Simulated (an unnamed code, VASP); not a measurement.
AlZn: VASP beside the unnamed code

```
Al Zn
1.0
     3.47095    0.00000    0.00000
    -1.73548    3.00593    0.00000
     0.00000    0.00000    3.50834
Al Zn
1 1
Direct
  0.00000 0.00000 0.00000
  0.66667 0.33333 0.50000
```

Alike in both runs: functional PBE; k mesh 6 × 6 × 6; occupations gaussian, width 0.1 eV; no spin polarisation.

The unnamed code relaxed the structure, and its values are those at the end. VASP's run is a single point on that final structure, the one shown.

|  | VASP | unnamed code |
| --- | --- | --- |
| version | VASP 6.6.1 | unnamed code |
| potentials or method | VASP PAW PBE potentials, release 64 (Al, Zn) | scalar-relativistic, plane waves, PAW |
| plane-wave cutoff (eV) | 520 | 420 |
| valence electrons in the cell | 15 | 15 |

```csv
,VASP,unnamed code,unnamed code less VASP
gap on the k mesh at the Fermi level (eV),none,none,-
pressure (GPa),0.1,0.1,-0.02
```

A gap of «none» marks a metal or a gap that the smearing closes. The functional is the same, so the differences come from potentials, cutoffs and numerics.

Cost of the runs:

|  | VASP | unnamed code |
| --- | --- | --- |
| wall time | not given | 11 s |
| run on | 1 core | 1 thread |
| processor | Intel Xeon 6975P-C (Granite Rapids) | Arm Neoverse V1 |
| launch command | `mpirun -np 1 vasp_std > vasp.out` | `dft run input.yaml --threads 1 --pin off --max-ram 2560MiB --backend cpu --events-out ev --progress --plain --runs-dir out` |

Each time is that of a single run on a host shared with other jobs, which can slow it. The unnamed code's time covers its whole relaxation, of 8 steps. The unnamed code was a development build.
